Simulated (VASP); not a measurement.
# Au (P6_3/mmc) in VASP: a series of runs

Au is run at these levels: PBE; tasks: single point.

Program: VASP 6.6.1. These are calculated values, not measurements. Logs are shortened: lines on timing, memory, paths and dates and some standing lists are left out, and cuts for length are marked.

### 1 The cell of the first run

It takes space group P6_3/mmc (No. 194, hexagonal). Conventional cell: a = 2.900 Å, b = 2.900 Å, c = 4.978 Å, α = 90.00°, β = 90.00°, γ = 120.00°. Within 3.8 Å of Au (site symmetry -6m2) lie 12 Au at 2.90 to 3.00 Å.

This isn't the form of Au at room conditions, which is fcc.

### 2 Single point, PBE (zz strain of +2 %)

INCAR reads:

```
PREC = Accurate
ENCUT = 500
EDIFF = 1E-6
ISMEAR = -1
SIGMA = 0.03
LREAL = F
LASPH = T
NELM = 120
ALGO = Normal
ISIF = 2
LWAVE = F
LCHARG = F
GGA = PE
NBANDS = 18
GGA_COMPAT = F
```

KPOINTS reads:

```
regular mesh
0
Gamma
  14 14 8
```

POSCAR reads:

```
Au
1.0
    2.8999984104      0.0000000000      0.0000000000
   -1.4499992052      2.5114722944      0.0000000000
    0.0000000000      0.0000000000      4.9776000000
Au
2
Direct
    0.3333333333      0.6666666667      0.7500000000
    0.6666666667      0.3333333333      0.2500000000
```

Potentials or basis: VASP PAW PBE potentials, release 64 (Au).

Launch:

```console
cat potpaw_PBE.64/Au/POTCAR > POTCAR
mpirun -np 1 vasp_std > vasp.out
```

OUTCAR:

```text
PREC = Accurate
   ENCUT = 500
   EDIFF = 1E-6
   ISMEAR = -1
   LREAL = F
   LASPH = T
   NELM = 120
   ISIF = 2
   GGA = PE

 ion  position               nearest neighbor table
   1  0.333  0.667  0.750-   2 3.00   2 3.00   2 3.00   2 3.00   2 3.00   2 3.00
   2  0.667  0.333  0.250-   1 3.00   1 3.00   1 3.00   1 3.00   1 3.00   1 3.00

  LATTYP: Found a hexagonal cell.
 ALAT       =     2.8999984104
 C/A-ratio  =     1.7164147339

  Lattice vectors:

 A1 = (   2.8999984104,   0.0000000000,   0.0000000000)
 A2 = (  -1.4499992052,   2.5114722944,   0.0000000000)
 A3 = (   0.0000000000,   0.0000000000,   4.9776000000)

Analysis of symmetry for initial positions (statically):
=====================================================================
 Subroutine PRICEL returns:
 Original cell was already a primitive cell.

 Routine SETGRP: Setting up the symmetry group for a
 hexagonal supercell.

 Subroutine GETGRP returns: Found 24 space group operations
 (whereof 12 operations were pure point group operations)
 out of a pool of 24 trial point group operations.

The static configuration has the point symmetry D_3d.
 The point group associated with its full space group is D_6h.

Analysis of symmetry for dynamics (positions and initial velocities):
=====================================================================
 Subroutine PRICEL returns:
 Original cell was already a primitive cell.

 Routine SETGRP: Setting up the symmetry group for a
 hexagonal supercell.

 Subroutine GETGRP returns: Found 24 space group operations
 (whereof 12 operations were pure point group operations)
 out of a pool of 24 trial point group operations.

The dynamic configuration has the point symmetry D_3d.
 The point group associated with its full space group is D_6h.

 Subroutine INISYM returns: Found 24 space group operations
 (whereof 12 operations are pure point group operations),
 and found     1 'primitive' translations

----------------------------------------------------------------------------------------

                                     Primitive cell

  volume of cell :      36.2532

  direct lattice vectors                    reciprocal lattice vectors
[... 68 lines left out ...]
 [... further k-points ...]
   k-points           NKPTS =    120   k-points in BZ     NKDIM =    120   number of bands    NBANDS=     18
   number of dos      NEDOS =    301   number of ions     NIONS =      2
   total plane-waves  NPLWV =  20736
   dimension x,y,z NGX =    24 NGY =   24 NGZ =   36
   dimension x,y,z NGXF=    48 NGYF=   48 NGZF=   72
   ions per type =               2
   NGX,Y,Z   is equivalent  to a cutoff of  13.76, 13.76, 12.02 a.u.
   NGXF,Y,Z  is equivalent  to a cutoff of  27.52, 27.52, 24.05 a.u.
 SYSTEM =  unknown system
   PREC   = accura    normal or accurate (medium, high low for compatibility)
   ISTART =      0    job   : 0-new  1-cont  2-samecut
   ICHARG =      2    charge: 1-file 2-atom 10-const
   ISPIN  =      1    spin polarized calculation?
   LNONCOLLINEAR =      F non collinear calculations
   LSORBIT =      F    spin-orbit coupling
   LASPH  =      T    aspherical Exc in radial PAW
   ENCUT  =  500.0 eV  36.75 Ry    6.06 a.u.   5.29  5.29  9.08*2*pi/ulx,y,z
   NELM   =    120;   NELMIN=  2; NELMDL= -5     # of ELM steps
   EDIFF  = 0.1E-05   stopping-criterion for ELM
   LREAL  =      F    real-space projection
[... 7 lines left out ...]
   TEBEG  =    0.0;   TEEND  =   0.0 temperature during run
   PSTRESS=    0.0 pullay stress
   NELECT =      22.0000    total number of electrons
   NUPDOWN=      -1.0000    fix difference up-down
   EMIN   =  10.00;   EMAX   =-10.00  energy-range for DOS
   EFERMI =   0.00;   METHOD = LEGACY
   ISMEAR =    -1;   SIGMA  =   0.03  broadening in eV -4-tet -1-fermi 0-gaus
   EFERMI_NEDOS =   21; number of points for ismear=-14 and -15
   IALGO  =     38    algorithm
   IMIX   =      4    mixing-type and parameters
     AMIX     =   0.40;   BMIX     =  1.00
     AMIX_MAG =   1.60;   BMIX_MAG =  1.00
  volume/ion in A,a.u.               =      18.13       122.32
  Fermi-wavevector in a.u.,A,eV,Ry     =   1.386012  2.619183 26.137192  1.921029
  Thomas-Fermi vector in A             =   2.510368
   LORBIT       =      0    0 simple, 1 ext, 2 COOP (PROOUT), +10 PAW based schemes
   GGA     = PE    functional components
   LHFCALC =     F    Hartree Fock is set to
   AEXX    =    0.0000 exact exchange contribution
   IVDW    =     0    specifies the selected vdW correction
   LEPSILON=     F    determine dielectric tensor
   LRPA    =     F    only Hartree local field effects (RPA)
 non-spin polarized calculation
  energy-cutoff  :      500.00
  volume of cell :       36.25
 maximum number of plane-waves:       938
 NGX is ok and might be reduce to    24

 number of electron      22.0000002 magnetization

 Free energy of the ion-electron system (eV)
  ---------------------------------------------------
  ext. energy  EPLUGINS =         0.00000000
  ---------------------------------------------------
  free energy    TOTEN  =        -6.41816589 eV

  energy without entropy =       -6.41535134  energy(sigma->0) =       -6.41675861

 E-fermi :   8.4986     XC(G=0): -12.3461

 val. band max:        8.4212260348   @ k =   0.3571   0.1429   0.1250
 cond. band min:       8.5241135483   @ k =   0.3571   0.1429   0.2500
 fundamental gap:      0.1028875135
 Fermi energy:         8.4985700111

 k-point     1 :       0.0000    0.0000    0.0000
  band No.  band energies     occupation
      1      -0.7454      2.00000
      2       1.5494      2.00000
      3       3.8354      2.00000
      4       4.1859      2.00000
      5       4.1859      2.00000
      6       4.4403      2.00000
[... 481 lines left out ...]
      5       4.0420      2.00000
      6       4.1449      2.00000
[... 10 lines left out ...]
     17      19.1355      0.00000
     18      19.3352      0.00000

 [... further k-points ...]
[... 5 lines left out ...]
  --------------------------------------------------------------------------------------
  -------------------------------------------------------------------------------------
  Total       -0.1085240     -0.1085240     -0.2940849      0.0000000     -0.0000000      0.0000000
  in kB       -4.7961228     -4.7961228    -12.9968197      0.0000000     -0.0000000      0.0000000
  external PRESSURE =      -7.5296884 kB  Pullay stress =       0.0000000 kB

 VOLUME and BASIS-vectors are now :
 -----------------------------------------------------------------------------
  energy-cutoff  :      500.00
  volume of cell :       36.25
      direct lattice vectors                 reciprocal lattice vectors
     2.899998410  0.000000000  0.000000000     0.344827775  0.199086409  0.000000000
    -1.449999205  2.511472294  0.000000000     0.000000000  0.398172818  0.000000000
     0.000000000  0.000000000  4.977600000     0.000000000  0.000000000  0.200900032

 POSITION                                       TOTAL-FORCE (eV/Angst)
 -----------------------------------------------------------------------------------
     -0.00000      1.67431      3.73320        -0.000000      0.000000      0.000000
      1.45000      0.83716      1.24440         0.000000     -0.000000      0.000000
 -----------------------------------------------------------------------------------
    total drift:                               -0.000000      0.000000     -0.000000

  FREE ENERGIE OF THE ION-ELECTRON SYSTEM (eV)
  ---------------------------------------------------
  free  energy   TOTEN  =        -6.4181658904 eV

  energy  without entropy=       -6.4153513393  energy(sigma->0) =       -6.41675861
```

OSZICAR:

```text
N       E                     dE             d eps       ncg     rms          rms(c)
DAV:   1     0.118137009832E+03    0.11814E+03   -0.11399E+04  4320   0.114E+03
DAV:   2    -0.490696766929E+01   -0.12304E+03   -0.11734E+03  4604   0.251E+02
DAV:   3    -0.693831565440E+01   -0.20313E+01   -0.20170E+01  5098   0.324E+01
DAV:   4    -0.694716573626E+01   -0.88501E-02   -0.88485E-02  4788   0.225E+00
DAV:   5    -0.694724678108E+01   -0.81045E-04   -0.81045E-04  4836   0.231E-01    0.110E+01
DAV:   6    -0.644916527753E+01    0.49808E+00   -0.98640E-01  4474   0.903E+00    0.728E+00
DAV:   7    -0.642152277174E+01    0.27643E-01   -0.75380E-02  4720   0.247E+00    0.337E+00
DAV:   8    -0.641816374248E+01    0.33590E-02   -0.47716E-03  4530   0.530E-01    0.281E-01
DAV:   9    -0.641815133229E+01    0.12410E-04   -0.20625E-05  4834   0.362E-02    0.230E-02
DAV:  10    -0.641816640135E+01   -0.15069E-04   -0.75233E-06  4764   0.261E-02    0.759E-03
DAV:  11    -0.641816589043E+01    0.51092E-06   -0.94823E-08  2456   0.231E-03
   1 F= -.64181659E+01 E0= -.64167586E+01  d E =-.281455E-02
```

Wall time 40 s (1 thread of Intel Xeon 8259CL, shared host); peak memory 0.19 GiB.

Results:

| Quantity | Value |
| --- | --- |
| Free energy | -6.4182 eV |
| Pressure | -0.8 GPa |
| Band gap on the k mesh | zero (bands 11 and 12 overlap by 6.31 eV) |

Caveat: the cell differs from its parent crystal (zz strain of +2 %); spin-orbit coupling is left out, which moves the levels of the heavy elements.

### 3 Single point, PBE (zz strain of +3 %)

INCAR reads:

```
PREC     = Accurate       # precision mode
ENCUT    = 500            # plane-wave cutoff, eV
EDIFF    = 1E-6           # SCF threshold, eV
ISMEAR   = -1             # smearing method
SIGMA    = 0.03           # smearing width, eV
LREAL    = F              # projectors in reciprocal space
LASPH    = T              # aspherical terms in the spheres
NELM     = 120            # most SCF steps
ALGO     = Normal         # electronic algorithm
ISIF     = 2              # what is computed and relaxed
LWAVE    = F              # write WAVECAR
LCHARG   = F              # write CHGCAR
GGA      = PE             # functional
NBANDS   = 18             # bands
GGA_COMPAT= F
```

KPOINTS is that of step 2.

Changes to POSCAR since step 2:

```diff
@@ -4,3 +4,3 @@
    -1.4499992052      2.5114722944      0.0000000000
-    0.0000000000      0.0000000000      4.9776000000
+    0.0000000000      0.0000000000      5.0264000000
 Au
```

Potentials or basis: VASP PAW PBE potentials, release 64 (Au).

Launch:

```console
cat potpaw_PBE.64/Au/POTCAR > POTCAR
mpirun -np 1 vasp_std > vasp.out
```

Run time: 41 s. Hardware: 1 thread of Intel Xeon 8259CL, shared host; peak memory 0.2 GiB.

Results (log left out):

| Quantity | Value |
| --- | --- |
| Free energy | -6.4137 eV |
| Pressure | -1.9 GPa |
| Band gap on the k mesh | zero (bands 11 and 12 overlap by 6.28 eV) |

Stress tensor (GPa, compression positive):
```
-1.35  0.00  0.00
 0.00 -1.35  0.00
 0.00  0.00 -2.93
```

Levels at points of the mesh, in eV from the Fermi level:
```csv
k point,band 8,band 9,band 10,band 11,band 12,band 13,band 14,band 15
"(0.00, 0.00, 0.00)",-3.25,-3.25,-2.18,-2.18,-1.05,1.92,14.74,15.00
"(0.50, 0.00, 0.00)",-2.05,-1.80,-1.67,0.40,1.52,5.33,6.66,6.86
"(0.00, 0.00, 0.50)",-4.31,-2.57,-2.57,-2.57,-2.57,9.44,9.44,15.02
"(0.50, 0.00, 0.50)",-2.37,-1.73,-1.73,0.60,0.60,3.64,3.64,12.42
```

Caveat: the cell differs from its parent crystal (zz strain of +3 %); spin-orbit coupling is left out, which moves the levels of the heavy elements.

The gap in the log of VASP goes by the Fermi energy; the results here count the filled bands.